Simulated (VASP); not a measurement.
# TiS2 (P-3m1) in VASP: notebook, part 2 of 2

VASP 6.6.1. The steps go on from the part before.

## (4) Relaxation of cell and atoms, PBEsol+D3(BJ), non-collinear spin, zero start, spin-orbit coupling (volume scaled by 0.8)

INCAR

```
PREC = Accurate ; ENCUT = 500
EDIFF = 1E-7 ; ISMEAR = -1
SIGMA = 0.05 ; LREAL = F
LASPH = T ; NELM = 200
ALGO = Normal ; ISIF = 3
LWAVE = F ; LCHARG = F
MAGMOM = 0 0 0 0 0 0 0 0 0 ; LORBIT = 11
LSORBIT = T ; GGA_COMPAT = F
LORBMOM = T ; LMAXMIX = 4
GGA = PS ; IVDW = 12
IBRION = 2 ; NSW = 80
EDIFFG = -0.005 ; NELMIN = 4
```

KPOINTS

```
regular mesh
0
Gamma
  7 7 4
```

POSCAR

```
TiS2
1.0
    3.1674202201      0.0000000000      0.0000000000
   -1.5837101100      2.7430663750      0.0000000000
    0.0000000000      0.0000000000      5.2867696815
Ti S
1 2
Direct
    0.0000000000      0.0000000000      0.0000000000
    0.6666666667      0.3333333333      0.7500000000
    0.3333333333      0.6666666667      0.2500000000
```

Potentials or basis: VASP PAW PBE potentials, release 64 (Ti_sv, S).

The run is started by

```console
$ cat potpaw_PBE.64/Ti_sv/POTCAR potpaw_PBE.64/S/POTCAR > POTCAR
$ mpirun -np 1 vasp_ncl > vasp.out
```

OUTCAR:

```text
PREC = Accurate
   ENCUT = 500
   EDIFF = 1E-7
   ISMEAR = -1
   LREAL = F
   LASPH = T
   NELM = 200
   ISIF = 3
   LORBIT = 11
   LSORBIT = T
   GGA = PS
   IVDW = 12
   IBRION = 2
   NSW = 80
   EDIFFG = -0.005
   NELMIN = 4
 IVDW          = 12

 ion  position               nearest neighbor table
   1  0.000  0.000  0.000-   2 2.26   3 2.26   3 2.26   2 2.26   2 2.26   3 2.26
   2  0.667  0.333  0.750-   1 2.26   1 2.26   1 2.26
   3  0.333  0.667  0.250-   1 2.26   1 2.26   1 2.26

  LATTYP: Found a hexagonal cell.
 ALAT       =     3.1674202201
 C/A-ratio  =     1.6691090269

  Lattice vectors:

 A1 = (   3.1674202201,   0.0000000000,   0.0000000000)
 A2 = (  -1.5837101100,   2.7430663750,   0.0000000000)
 A3 = (   0.0000000000,   0.0000000000,   5.2867696815)

Analysis of symmetry for initial positions (statically):
=====================================================================
 Subroutine PRICEL returns:
 Original cell was already a primitive cell.

 Routine SETGRP: Setting up the symmetry group for a
 hexagonal supercell.

 Subroutine GETGRP returns: Found 12 space group operations
 (whereof 12 operations were pure point group operations)
 out of a pool of 24 trial point group operations.

The static configuration has the point symmetry D_3d.

Analysis of symmetry for dynamics (positions and initial velocities):
=====================================================================
 Subroutine PRICEL returns:
 Original cell was already a primitive cell.

 Routine SETGRP: Setting up the symmetry group for a
 hexagonal supercell.

 Subroutine GETGRP returns: Found 12 space group operations
 (whereof 12 operations were pure point group operations)
 out of a pool of 24 trial point group operations.

The dynamic configuration has the point symmetry D_3d.

Analysis of structural, dynamic, and magnetic symmetry:
[... 1292 lines left out ...]
  1         0.000   0.000   0.000
  2        -0.000   0.000  -0.000
  3         0.000   0.000   0.000
 ----------------------------------------
           -0.000   0.000  -0.000

 orbital moment (y)

 # of ion     p       d       tot
 ----------------------------------------
  1        -0.000   0.000   0.000
  2        -0.000   0.000  -0.000
  3        -0.000   0.000  -0.000
 ----------------------------------------
           -0.000   0.000  -0.000

 orbital moment (z)

 # of ion     p       d       tot
 ----------------------------------------
  1         0.000   0.000   0.000
  2         0.000   0.000   0.000
  3         0.000   0.000   0.000
 ----------------------------------------
            0.000   0.000   0.000

 Spin-Orbit-Coupling matrix elements

 Ion:    1  E_soc:     -0.0108801
 l=   1
     0.0000000    -0.0017069    -0.0017146
    -0.0017069     0.0000000    -0.0017069
    -0.0017146    -0.0017069     0.0000000
 l=   2
     0.0000000    -0.0000251     0.0000000    -0.0000251    -0.0000661
    -0.0000251     0.0000000    -0.0000541    -0.0000369    -0.0000251
     0.0000000    -0.0000541     0.0000000    -0.0000541     0.0000000
    -0.0000251    -0.0000369    -0.0000541     0.0000000    -0.0000251
    -0.0000661    -0.0000251     0.0000000    -0.0000251     0.0000000
 l=   3
     0.0000000     0.0000000     0.0000000     0.0000000     0.0000000     0.0000000     0.0000000
     0.0000000     0.0000000     0.0000000     0.0000000     0.0000000     0.0000000     0.0000000
     0.0000000     0.0000000     0.0000000     0.0000000     0.0000000     0.0000000     0.0000000
     0.0000000     0.0000000     0.0000000     0.0000000     0.0000000     0.0000000     0.0000000
[... 29 lines left out ...]
 l=   2
     0.0000000     0.0000000     0.0000000     0.0000000     0.0000000
     0.0000000     0.0000000     0.0000000     0.0000000     0.0000000
     0.0000000     0.0000000     0.0000000     0.0000000     0.0000000
     0.0000000     0.0000000     0.0000000     0.0000000     0.0000000
     0.0000000     0.0000000     0.0000000     0.0000000     0.0000000
 l=   3
     0.0000000     0.0000000     0.0000000     0.0000000     0.0000000     0.0000000     0.0000000
     0.0000000     0.0000000     0.0000000     0.0000000     0.0000000     0.0000000     0.0000000
     0.0000000     0.0000000     0.0000000     0.0000000     0.0000000     0.0000000     0.0000000
     0.0000000     0.0000000     0.0000000     0.0000000     0.0000000     0.0000000     0.0000000
     0.0000000     0.0000000     0.0000000     0.0000000     0.0000000     0.0000000     0.0000000
     0.0000000     0.0000000     0.0000000     0.0000000     0.0000000     0.0000000     0.0000000
     0.0000000     0.0000000     0.0000000     0.0000000     0.0000000     0.0000000     0.0000000

 total charge

# of ion       s       p       d       tot
------------------------------------------
    1        2.198   6.217   1.903  10.318
    2        1.354   2.355   0.000   3.709
    3        1.354   2.355   0.000   3.709
--------------------------------------------------
tot          4.906  10.927   1.903  17.736

 magnetization (x)

# of ion       s       p       d       tot
------------------------------------------
    1        0.000   0.000   0.000   0.000
    2        0.000   0.000   0.000   0.000
    3       -0.000   0.000   0.000  -0.000
--------------------------------------------------
tot         -0.000   0.000   0.000  -0.000

 magnetization (y)

# of ion       s       p       d       tot
------------------------------------------
    1        0.000   0.000  -0.000  -0.000
    2        0.000   0.000   0.000   0.000
    3        0.000   0.000   0.000   0.000
--------------------------------------------------
tot          0.000   0.000  -0.000   0.000

 magnetization (z)

# of ion       s       p       d       tot
------------------------------------------
    1        0.000  -0.000   0.000  -0.000
    2        0.000   0.000   0.000   0.000
    3        0.000   0.000   0.000   0.000
--------------------------------------------------
tot          0.000  -0.000   0.000  -0.000
```

OSZICAR:

```text
N       E                     dE             d eps       ncg     rms          rms(c)
DAV:   1     0.272441072636E+03    0.27244E+03   -0.11101E+04  1792   0.155E+03
DAV:   2     0.139172186123E+02   -0.25852E+03   -0.24796E+03  1832   0.454E+02
DAV:   3    -0.206737877287E+02   -0.34591E+02   -0.32625E+02  2928   0.146E+02
[... 180 lines left out ...]
DAV:   4    -0.210874175526E+02    0.62627E-05   -0.28849E-05  2224   0.590E-02    0.661E-03
DAV:   5    -0.210874188346E+02   -0.12819E-05   -0.69444E-06  2608   0.145E-02    0.508E-03
DAV:   6    -0.210874192239E+02   -0.38931E-06   -0.20271E-07  1896   0.399E-03    0.314E-03
DAV:   7    -0.210874198512E+02   -0.62733E-06   -0.59143E-07  2608   0.473E-03    0.113E-03
DAV:   8    -0.210874199574E+02   -0.10616E-06   -0.52584E-08  1192   0.170E-03    0.377E-04
DAV:   9    -0.210874199781E+02   -0.20759E-07   -0.18192E-08   976   0.117E-03
  13 F= -.22233023E+02 E0= -.22229073E+02  d E =-.526787E-03  mag=    -0.0000    -0.0000    -0.0000
```

CONTCAR:

```text
TiS2
   1.00000000000000
     3.2890987757718122    0.0000000000022248    0.0000000000000000
    -1.6445493878320587    2.8484430952987272    0.0000000000000000
    -0.0000000000000000    0.0000000000000000    5.3534872222254037
  Ti              S
     1     2
Direct
     0.0000000000000000    0.0000000000000000    0.0000000000000000
     0.6666666667000030    0.3333333332999970    0.7308134894562890
     0.3333333332999970    0.6666666667000030    0.2691865105437111

  0.00000000E+00  0.00000000E+00  0.00000000E+00
  0.00000000E+00  0.00000000E+00  0.00000000E+00
  0.00000000E+00  0.00000000E+00  0.00000000E+00
```

Run time: 18 min. Hardware: 1 thread of AMD EPYC 7R43 (Zen 3), shared host; peak memory 0.3 GiB.

Results:

| Property | Result |
| --- | --- |
| Free energy | -22.2330 eV |
| Relaxed volume | 16.72 Å³/atom |
| Relaxed cell | a = 3.289 Å, b = 3.289 Å, c = 5.353 Å, α = 90.00°, β = 90.00°, γ = 120.00° |
| Space group after relaxing (to 0.05 Å) | P-3m1 (No. 164) |
| Energy gained by relaxing | 184.7 meV/atom |
| Ionic steps | 13 |
| Pressure after relaxing | 0.0 GPa |
| Largest force after relaxing | 0.004 eV/Å |
| Net moment | 0.00 μB per cell |
| Valence electrons inside the program's atomic spheres | Ti 10.32; S 3.71 |
| Dispersion energy per atom | -0.382 eV |

Forces in eV/Å, atoms in the order of the input:
```
Ti   0.000  0.000  0.000
S    0.000  0.000  0.004
S    0.000  0.000 -0.004
```

The path:
```tsv
step	energy change (eV)	largest force (eV/Å)	pressure (GPa)	volume (Å³)
1	0.0000	2.9759	23.20	45.93
2	0.4422	2.4333	-18.33	62.30
3	-0.5405	0.0349	-1.57	52.00
4	-0.5428	0.0920	-0.59	51.65
5	-0.5429	0.1355	-0.25	51.53
6	-0.5459	0.1366	-0.18	51.32
7	-0.5510	0.1355	0.06	50.82
8	-0.5498	0.1107	0.74	49.81
9	-0.5526	0.1341	0.33	50.40
10	-0.5526	0.1027	-1.01	50.54
11	-0.5536	0.0132	-0.36	50.47
12	-0.5541	0.0025	-0.05	50.18
13	-0.5541	0.0040	-0.01	50.16
```

Final structure:
```cif
data_structure
_symmetry_space_group_name_H-M 'P 1'
_symmetry_Int_Tables_number 1
_cell_length_a 3.2891
_cell_length_b 3.2891
_cell_length_c 5.3535
_cell_angle_alpha 90.000
_cell_angle_beta 90.000
_cell_angle_gamma 120.000
_cell_volume 50.16
loop_
_atom_site_label
_atom_site_type_symbol
_atom_site_fract_x
_atom_site_fract_y
_atom_site_fract_z
_atom_site_occupancy
Ti1 Ti 0.00000 0.00000 0.00000 1
S1 S 0.66667 0.33333 0.73081 1
S2 S 0.33333 0.66667 0.26919 1
```

Moments on the atoms (μB; x, y, z):
```
Ti  0.00 0.00 0.00
S   0.00 0.00 0.00
S   0.00 0.00 0.00
```

Caveat: the cell differs from its parent crystal (volume scaled by 0.8); the PAW data sets were made with another functional, which shifts forces and pressure a little. Zero-point motion and thermal expansion aren't in these numbers.

## (5) Single point, PBE

INCAR

```
PREC = Accurate ; ENCUT = 500
EDIFF = 1E-6 ; ISMEAR = -1
SIGMA = 0.03 ; LREAL = F
LASPH = T ; NELM = 120
ALGO = Normal ; ISIF = 2
LWAVE = F ; LCHARG = F
GGA = PE ; NBANDS = 19
GGA_COMPAT = F
```

KPOINTS

```
Automatic mesh
0
Gamma
  5 5 3
```

POSCAR

```
TiS2
1.0
    3.4120000000      0.0000000000      0.0000000000
   -1.7060000000      2.9548786777      0.0000000000
    0.0000000000      0.0000000000      5.6950000000
Ti S
1 2
Direct
    0.0000000000      0.0000000000      0.0000000000
    0.6666666667      0.3333333333      0.7500000000
    0.3333333333      0.6666666667      0.2500000000
```

The run is started by

```console
$ cat potpaw_PBE.64/Ti_sv/POTCAR potpaw_PBE.64/S/POTCAR > POTCAR
$ mpirun -np 1 vasp_std > vasp.out
```

It took 29 s on 1 thread of Intel Xeon 8259CL, shared host; peak memory 0.18 GiB.

The run converged. Its results:

| Property | Result |
| --- | --- |
| Free energy | -19.8727 eV |
| Pressure | 0.5 GPa |
| Largest force | 0.112 eV/Å |
| Band gap on the k mesh | zero (band 12 reaches 5.51 eV, above the bottom of band 13 at 5.46 eV) |

Forces on the atoms (eV/Å):
```
Ti   0.000  0.000  0.000
S    0.000  0.000  0.112
S    0.000  0.000 -0.112
```

Stress tensor (GPa, compression positive):
```
0.27 0.00 0.00
0.00 0.27 0.00
0.00 0.00 1.08
```

Levels at points of the mesh, in eV from the Fermi level:
```csv
k point,band 9,band 10,band 11,band 12,band 13,band 14,band 15,band 16
"(0.00, 0.00, 0.00)",-2.78,-0.04,0.06,0.06,0.47,0.47,0.88,3.42
```

Caveat: the k points lie up to 0.43 Å⁻¹ apart.

## (6) Overview

| task | level | spin | cell | k mesh | smearing | gap on the mesh (eV) | pressure (GPa) | moment (μB) | largest force (eV/Å) |
| --- | --- | --- | --- | --- | --- | --- | --- | --- | --- |
| single point | PBE | off | a = 3.412, b = 3.412, c = 5.695 Å, angles 90.0, 90.0, 120.0°, 3 atoms | 4 × 4 × 2 | fermi-dirac 0.03 eV | none | 0.5 | - | 0.05 |
| single point | PBEsol+D3(BJ) | non-collinear, zero start, SOC | a = 3.291, b = 3.291, c = 5.351 Å, angles 90.0, 90.0, 120.0°, 3 atoms | 7 × 7 × 4 | fermi-dirac 0.05 eV | - | 0.0 | 0.00 | 0.01 |
| relaxation of cell and atoms | PBEsol+D3(BJ) | non-collinear, zero start, SOC | relaxed from a = 3.167, b = 3.167, c = 5.287 Å, angles 90.0, 90.0, 120.0°, 3 atoms | 7 × 7 × 4 | fermi-dirac 0.05 eV | - | 0.0 | 0.00 | - |
| single point | PBE | off | a = 3.412, b = 3.412, c = 5.695 Å, angles 90.0, 90.0, 120.0°, 3 atoms | 5 × 5 × 3 | fermi-dirac 0.03 eV | none | 0.5 | - | 0.11 |

Alike in all rows: potentials or basis VASP PAW PBE potentials, release 64 (Ti_sv, S); cutoff (eV) 500.

Caveats: some runs use coarse meshes; the PAW data sets were made with another functional, which shifts forces and pressure a little (some runs).

Total energies depend on the potentials used, so only differences within one code and one set of settings carry meaning.
